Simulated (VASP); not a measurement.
Set up this calculation in VASP 6.6.1, as the native input.

| Property | Result |
| --- | --- |
| Task | single point |
| Functional | PBE |
| Potentials or basis | VASP PAW PBE potentials, release 64 (Al, Zr_sv) |
| Cutoff | 400 eV |
| k mesh | 1 × 1 × 1, shifted |
| Occupations | fermi-dirac, width 0.0664 eV |
| Spin | no spin polarisation |
| Dipole correction | no |
| Further INCAR settings | LREAL = Auto; ALGO = Normal; EDIFF = 1e-06; NBANDS = 90; ISYM = -1 |

The structure of ZrAl2 lies in POSCAR:

```
ZrAl2
1.0
    7.7016390000      0.1689720000     -0.1318520000
    0.1689720000      7.7666440000      0.1814760000
   -0.1318520000      0.1814760000      7.7043200000
Al Zr
16 8
Direct
    0.4722791789      0.2944538595      0.0485559590
    0.1225624898      0.1328785538      0.3633149767
    0.7662533360      0.2371002137      0.2603743142
    0.3976947720      0.8422554175      0.5530909551
    0.7217835323      0.3435652374      0.8551869285
    0.9312405490      0.0017274861      0.1082989065
    0.6624584142      0.8314813923      0.3077437788
    0.8886814478      0.5029796553      0.3568559834
    0.2180293941      0.5100704376      0.2247164018
    0.6899231224      0.0641859214      0.5918639853
    0.9481549098      0.2958776483      0.6242974629
    0.1544390040      0.5910323374      0.5577342202
    0.0903016505      0.2866425164      0.9521984699
    0.4558240331      0.1220903022      0.3473439383
   -0.0274163446      0.8535690950      0.4234405885
    0.6002355293      0.6009854675      0.1175187189
    0.0811510763      0.9265590740      0.7604270977
    0.7801913370      0.6716057527      0.6874722834
    0.5326344196      0.4440654324      0.4801492792
    0.3674441915      0.2104937832      0.7191856883
    0.3005214425      0.8792893989      0.1469370990
    0.3525804249      0.6103367592      0.8550797423
    0.6103174612      0.9465134876      0.9433761962
    0.9513526743      0.6326277713      0.0008284956
```

The input as run:

INCAR

```
SYSTEM = ZrAl2
PREC     = Accurate       ! precision mode
ENCUT    = 400            ! plane-wave cutoff, eV
EDIFF    = 1E-6           ! SCF threshold, eV
ISMEAR   = -1             ! smearing method
SIGMA    = 0.0664         ! smearing width, eV
LREAL    = Auto         
LASPH    = .True.         ! aspherical terms in the spheres
NELM     = 120            ! most SCF steps
ALGO     = Normal         ! electronic algorithm
ISIF     = 2              ! what is computed and relaxed
LWAVE    = .False.        ! write WAVECAR
LCHARG   = .False.        ! write CHGCAR
GGA      = PE             ! functional
NBANDS   = 90             ! bands
ISYM     = -1           
GGA_COMPAT= .False.
```

KPOINTS

```
explicit points
1
Reciprocal
  0.25000000   0.25000000   0.25000000 1
```

Potentials or basis: VASP PAW PBE potentials, release 64 (Al, Zr_sv).

Run with:

```console
$ cat potpaw_PBE.64/Al/POTCAR potpaw_PBE.64/Zr_sv/POTCAR > POTCAR
$ mpirun -np 1 vasp_std > vasp.out
```

Results of the run:

The pressure is 1.1 GPa and the largest force is 1.733 eV/Å.

Caveat: the atoms stand as in a frame of molecular dynamics.

It took 48 s on 1 thread of AMD EPYC 9R45 96-Core Processor (Zen 5), on a shared host, peak memory 0.3 GiB.
